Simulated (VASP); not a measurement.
# Sn (Fd-3m) in VASP: single point with PBE

Aim: the single point of Sn with PBE.

Program: VASP 6.6.1. These are calculated values, not measurements. Logs are shortened: lines on timing, memory, paths and dates and some standing lists are left out, and cuts for length are marked.

### Step 1. The cell of the first run

It takes space group Fd-3m (No. 227, cubic). Conventional cell: a = 6.467 Å, b = 6.467 Å, c = 6.467 Å, α = 90.00°, β = 90.00°, γ = 90.00°. Within 3.7 Å of Sn (site symmetry -43m) lie 4 Sn at 2.80 Å.

This isn't the form of Sn at room conditions, which is tetragonal (white tin).

### Step 2. Single point, PBE

File INCAR:

```
PREC = Accurate ; ENCUT = 500
EDIFF = 1E-6 ; ISMEAR = -1
SIGMA = 0.01 ; LREAL = False
LASPH = True ; NELM = 120
ALGO = Normal ; ISIF = 2
LWAVE = False ; LCHARG = False
GGA = PE ; NBANDS = 21
GGA_COMPAT = False
```

File KPOINTS:

```
regular mesh
0
Gamma
  7 7 7
```

File POSCAR:

```
Sn
1.0
    0.0000000000      3.2333430000      3.2333430000
    3.2333430000      0.0000000000      3.2333430000
    3.2333430000      3.2333430000      0.0000000000
Sn
2
Direct
    0.0000000000      0.0000000000      0.0000000000
    0.2500000000      0.2500000000      0.2500000000
```

Potentials or basis: VASP PAW PBE potentials, release 64 (Sn_d).

Command:

```
cat potpaw_PBE.64/Sn_d/POTCAR > POTCAR
mpirun -np 1 vasp_std > vasp.out
```

OUTCAR:

```text
PREC = Accurate
   ENCUT = 500
   EDIFF = 1E-6
   ISMEAR = -1
   LREAL = False
   LASPH = True
   NELM = 120
   ISIF = 2
   GGA = PE

 ion  position               nearest neighbor table
   1  0.000  0.000  0.000-   2 2.80   2 2.80   2 2.80   2 2.80
   2  0.250  0.250  0.250-   1 2.80   1 2.80   1 2.80   1 2.80

  LATTYP: Found a face centered cubic cell.
 ALAT       =     6.4666860000

  Lattice vectors:

 A1 = (   0.0000000000,   3.2333430000,   3.2333430000)
 A2 = (   3.2333430000,   0.0000000000,   3.2333430000)
 A3 = (   3.2333430000,   3.2333430000,   0.0000000000)

Analysis of symmetry for initial positions (statically):
=====================================================================
 Subroutine PRICEL returns:
 Original cell was already a primitive cell.

 Routine SETGRP: Setting up the symmetry group for a
 face centered cubic supercell.

 Subroutine GETGRP returns: Found 48 space group operations
 (whereof 24 operations were pure point group operations)
 out of a pool of 48 trial point group operations.

The static configuration has the point symmetry T_d .
 The point group associated with its full space group is O_h .

Analysis of symmetry for dynamics (positions and initial velocities):
=====================================================================
 Subroutine PRICEL returns:
 Original cell was already a primitive cell.

 Routine SETGRP: Setting up the symmetry group for a
 face centered cubic supercell.

 Subroutine GETGRP returns: Found 48 space group operations
 (whereof 24 operations were pure point group operations)
 out of a pool of 48 trial point group operations.

The dynamic configuration has the point symmetry T_d .
 The point group associated with its full space group is O_h .

 Subroutine INISYM returns: Found 48 space group operations
 (whereof 24 operations are pure point group operations),
 and found     1 'primitive' translations

----------------------------------------------------------------------------------------

                                     Primitive cell

  volume of cell :      67.6060

  direct lattice vectors                    reciprocal lattice vectors
     0.000000000  3.233343000  3.233343000    -0.154638713  0.154638713  0.154638713
     3.233343000  0.000000000  3.233343000     0.154638713 -0.154638713  0.154638713
     3.233343000  3.233343000  0.000000000     0.154638713  0.154638713 -0.154638713

  length of vectors
     4.572637522  4.572637522  4.572637522     0.267842108  0.267842108  0.267842108

  position of ions in fractional coordinates (direct lattice)
     0.000000000  0.000000000  0.000000000
     0.250000000  0.250000000  0.250000000

  ion indices of the primitive-cell ions
   primitive index   ion index
                 1           1
                 2           2

----------------------------------------------------------------------------------------

 KPOINTS: regular mesh

Automatic generation of k-mesh.
 Grid dimensions read from file:
 generate k-points for:    7    7    7

 Generating k-lattice:

  Cartesian coordinates                     Fractional coordinates (reciprocal lattice)
    -0.022091245  0.022091245  0.022091245     0.142857143  0.000000000  0.000000000
     0.022091245 -0.022091245  0.022091245     0.000000000  0.142857143  0.000000000
     0.022091245  0.022091245 -0.022091245     0.000000000  0.000000000  0.142857143

  Length of vectors
     0.038263158  0.038263158  0.038263158

  Shift w.r.t. Gamma in fractional coordinates (k-lattice)
     0.000000000  0.000000000  0.000000000

 Subroutine IBZKPT returns following result:
 ===========================================

 Found     20 irreducible k-points:

 Following reciprocal coordinates:
            Coordinates               Weight
  0.000000  0.000000  0.000000      1.000000
  0.142857  0.000000  0.000000      8.000000
  0.285714  0.000000  0.000000      8.000000
  0.428571  0.000000  0.000000      8.000000
  0.142857  0.142857  0.000000      6.000000
  0.285714  0.142857  0.000000     24.000000
[... 12 lines left out ...]
 -0.428571  0.428571  0.142857     24.000000
 -0.285714  0.428571  0.142857     24.000000
   k-points           NKPTS =     20   k-points in BZ     NKDIM =     20   number of bands    NBANDS=     21
   number of dos      NEDOS =    301   number of ions     NIONS =      2
   total plane-waves  NPLWV =  46656
   dimension x,y,z NGX =    36 NGY =   36 NGZ =   36
   dimension x,y,z NGXF=    72 NGYF=   72 NGZF=   72
   ions per type =               2
   NGX,Y,Z   is equivalent  to a cutoff of  13.09, 13.09, 13.09 a.u.
   NGXF,Y,Z  is equivalent  to a cutoff of  26.18, 26.18, 26.18 a.u.
 SYSTEM =  unknown system
   PREC   = accura    normal or accurate (medium, high low for compatibility)
   ISTART =      0    job   : 0-new  1-cont  2-samecut
   ICHARG =      2    charge: 1-file 2-atom 10-const
   ISPIN  =      1    spin polarized calculation?
   LNONCOLLINEAR =      F non collinear calculations
   LSORBIT =      F    spin-orbit coupling
   LASPH  =      T    aspherical Exc in radial PAW
   ENCUT  =  500.0 eV  36.75 Ry    6.06 a.u.   8.34  8.34  8.34*2*pi/ulx,y,z
   NELM   =    120;   NELMIN=  2; NELMDL= -5     # of ELM steps
   EDIFF  = 0.1E-05   stopping-criterion for ELM
   LREAL  =      F    real-space projection
   EDIFFG = 0.1E-04   stopping-criterion for IOM
   NSW    =      0    number of steps for IOM
   IBRION =     -1    ionic relax: 0-MD 1-quasi-New 2-CG
   NFREE  =      0    steps in history (QN), initial steepest desc. (CG)
   ISIF   =      2    stress and relaxation
   ISYM   =      2    0-nonsym 1-usesym 2-fastsym
   POTIM  = 0.5000    time-step for ionic-motion
   TEBEG  =    0.0;   TEEND  =   0.0 temperature during run
   PSTRESS=    0.0 pullay stress
   NELECT =      28.0000    total number of electrons
   NUPDOWN=      -1.0000    fix difference up-down
   EMIN   =  10.00;   EMAX   =-10.00  energy-range for DOS
   EFERMI =   0.00;   METHOD = LEGACY
   ISMEAR =    -1;   SIGMA  =   0.01  broadening in eV -4-tet -1-fermi 0-gaus
   EFERMI_NEDOS =   21; number of points for ismear=-14 and -15
   IALGO  =     38    algorithm
   IMIX   =      4    mixing-type and parameters
     AMIX     =   0.40;   BMIX     =  1.00
     AMIX_MAG =   1.60;   BMIX_MAG =  1.00
  volume/ion in A,a.u.               =      33.80       228.11
  Fermi-wavevector in a.u.,A,eV,Ry     =   1.220298  2.306028 20.260790  1.489126
  Thomas-Fermi vector in A             =   2.355520
   LORBIT       =      0    0 simple, 1 ext, 2 COOP (PROOUT), +10 PAW based schemes
   GGA     = PE    functional components
   LHFCALC =     F    Hartree Fock is set to
   AEXX    =    0.0000 exact exchange contribution
   IVDW    =     0    specifies the selected vdW correction
   LEPSILON=     F    determine dielectric tensor
   LRPA    =     F    only Hartree local field effects (RPA)
 non-spin polarized calculation
  energy-cutoff  :      500.00
  volume of cell :       67.61
 maximum number of plane-waves:      1759
 NGX is ok and might be reduce to    36

 number of electron      28.0000008 magnetization

 Free energy of the ion-electron system (eV)
  ---------------------------------------------------
  ext. energy  EPLUGINS =         0.00000000
  ---------------------------------------------------
  free energy    TOTEN  =        -7.60987861 eV

  energy without entropy =       -7.60961086  energy(sigma->0) =       -7.60974474

 E-fermi :   5.7933     XC(G=0):  -8.9196

 val. band max:        5.4865549764   @ k =   0.1429   0.0000   0.0000
 cond. band min:       5.8043620489   @ k =   0.4286   0.0000   0.0000
 fundamental gap:      0.3178070725
 Fermi energy:         5.7932505034

 k-point     1 :       0.0000    0.0000    0.0000
  band No.  band energies     occupation
      1     -15.9468      2.00000
      2     -15.9468      2.00000
      3     -15.9468      2.00000
      4     -15.8858      2.00000
      5     -15.8858      2.00000
      6     -15.5680      2.00000
[... 13 lines left out ...]
     20      13.7429      0.00000
     21      13.7429      0.00000

 k-point     2 :       0.1429    0.0000    0.0000
  band No.  band energies     occupation
      1     -15.9604      2.00000
      2     -15.9604      2.00000
      3     -15.9419      2.00000
      4     -15.8664      2.00000
      5     -15.8664      2.00000
      6     -15.5938      2.00000
[... 13 lines left out ...]
     20      12.7669      0.00000
     21      12.7669      0.00000

 k-point     3 :       0.2857    0.0000    0.0000
  band No.  band energies     occupation
      1     -15.9763      2.00000
      2     -15.9763      2.00000
      3     -15.9305      2.00000
      4     -15.8389      2.00000
      5     -15.8389      2.00000
      6     -15.6174      2.00000
[... 13 lines left out ...]
     20      12.7858      0.00000
     21      12.7858      0.00000

 k-point     4 :       0.4286    0.0000    0.0000
  band No.  band energies     occupation
      1     -15.9833      2.00000
      2     -15.9833      2.00000
      3     -15.9209      2.00000
      4     -15.8250      2.00000
      5     -15.8250      2.00000
      6     -15.6276      2.00000
[... 13 lines left out ...]
     20      14.0543      0.00000
     21      14.0543      0.00000

 k-point     5 :       0.1429    0.1429    0.0000
  band No.  band energies     occupation
      1     -15.9581      2.00000
      2     -15.9581      2.00000
      3     -15.9557      2.00000
      4     -15.8692      2.00000
      5     -15.8451      2.00000
      6     -15.6326      2.00000
[... 13 lines left out ...]
     20      12.0231      0.00000
     21      13.9697      0.00000

 k-point     6 :       0.2857    0.1429    0.0000
  band No.  band energies     occupation
      1     -15.9825      2.00000
      2     -15.9722      2.00000
      3     -15.9360      2.00000
      4     -15.8448      2.00000
      5     -15.8119      2.00000
      6     -15.6674      2.00000
[... 13 lines left out ...]
     20      13.1407      0.00000
     21      13.7692      0.00000

 k-point     7 :       0.4286    0.1429    0.0000
  band No.  band energies     occupation
      1     -16.0002      2.00000
      2     -15.9841      2.00000
      3     -15.9077      2.00000
      4     -15.8194      2.00000
      5     -15.7976      2.00000
      6     -15.6757      2.00000
[... 13 lines left out ...]
     20      14.2007      0.00000
     21      14.6562      0.00000
[... 195 lines left out ...]
      1     -16.0121      2.00000
      2     -15.9998      2.00000
      3     -15.8606      2.00000
      4     -15.8268      2.00000
      5     -15.7254      2.00000
      6     -15.7161      2.00000
[... 13 lines left out ...]
     20      14.8281      0.00000
     21      16.1011      0.00000

 k-point    17 :       0.4286    0.2857    0.1429
  band No.  band energies     occupation
      1     -15.9953      2.00000
      2     -15.9935      2.00000
      3     -15.9065      2.00000
      4     -15.8210      2.00000
      5     -15.7763      2.00000
      6     -15.7039      2.00000
[... 13 lines left out ...]
     20      14.1054      0.00000
     21      14.7770      0.00000

 k-point    18 :      -0.4286    0.2857    0.1429
  band No.  band energies     occupation
      1     -16.0149      2.00000
      2     -16.0000      2.00000
      3     -15.8697      2.00000
      4     -15.7939      2.00000
      5     -15.7613      2.00000
      6     -15.7132      2.00000
[... 13 lines left out ...]
     20      14.2037      0.00000
     21      14.8980      0.00000

 k-point    19 :      -0.4286    0.4286    0.1429
  band No.  band energies     occupation
      1     -16.0104      2.00000
      2     -16.0080      2.00000
      3     -15.8618      2.00000
      4     -15.7898      2.00000
      5     -15.7589      2.00000
      6     -15.7004      2.00000
[... 13 lines left out ...]
     20      14.7988      0.00000
     21      16.0801      0.00000

 k-point    20 :      -0.2857    0.4286    0.1429
  band No.  band energies     occupation
      1     -16.0220      2.00000
      2     -16.0090      2.00000
      3     -15.8372      2.00000
      4     -15.7673      2.00000
      5     -15.7481      2.00000
      6     -15.7148      2.00000
[... 13 lines left out ...]
     20      14.5171      0.00000
     21      16.3114      0.00000

------------------------ aborting loop because EDIFF is reached ----------------------------------------

  FORCE on cell =-STRESS in cart. coord.  units (eV):
  Direction    XX          YY          ZZ          XY          YZ          ZX
  --------------------------------------------------------------------------------------
  -------------------------------------------------------------------------------------
  Total        1.5944723      1.5944723      1.5944723     -0.0000000      0.0000000     -0.0000000
  in kB       37.7869831     37.7869831     37.7869831     -0.0000000      0.0000000     -0.0000000
  external PRESSURE =      37.7869831 kB  Pullay stress =       0.0000000 kB

 VOLUME and BASIS-vectors are now :
 -----------------------------------------------------------------------------
  energy-cutoff  :      500.00
  volume of cell :       67.61
      direct lattice vectors                 reciprocal lattice vectors
     0.000000000  3.233343000  3.233343000    -0.154638713  0.154638713  0.154638713
     3.233343000  0.000000000  3.233343000     0.154638713 -0.154638713  0.154638713
     3.233343000  3.233343000  0.000000000     0.154638713  0.154638713 -0.154638713

 POSITION                                       TOTAL-FORCE (eV/Angst)
 -----------------------------------------------------------------------------------
      0.00000      0.00000      0.00000        -0.000000     -0.000000     -0.000000
      1.61667      1.61667      1.61667         0.000000      0.000000      0.000000
 -----------------------------------------------------------------------------------
    total drift:                                0.000000      0.000000      0.000000

  FREE ENERGIE OF THE ION-ELECTRON SYSTEM (eV)
  ---------------------------------------------------
  free  energy   TOTEN  =        -7.6098786083 eV

  energy  without entropy=       -7.6096108629  energy(sigma->0) =       -7.60974474
```

Wall time 32 s (1 thread of Intel Xeon (Emerald Rapids), shared host); peak memory 0.2 GiB.

What came out:

```
Free energy            : -7.6099 eV
Pressure               : 3.8 GPa
Band gap on the k mesh : zero (bands 14 and 15 overlap by 0.04 eV)
```

Caveat: the cell stands under pressure; spin-orbit coupling is left out, which moves the levels of the heavy elements.

The gap in the log of VASP goes by the Fermi energy; the results here count the filled bands.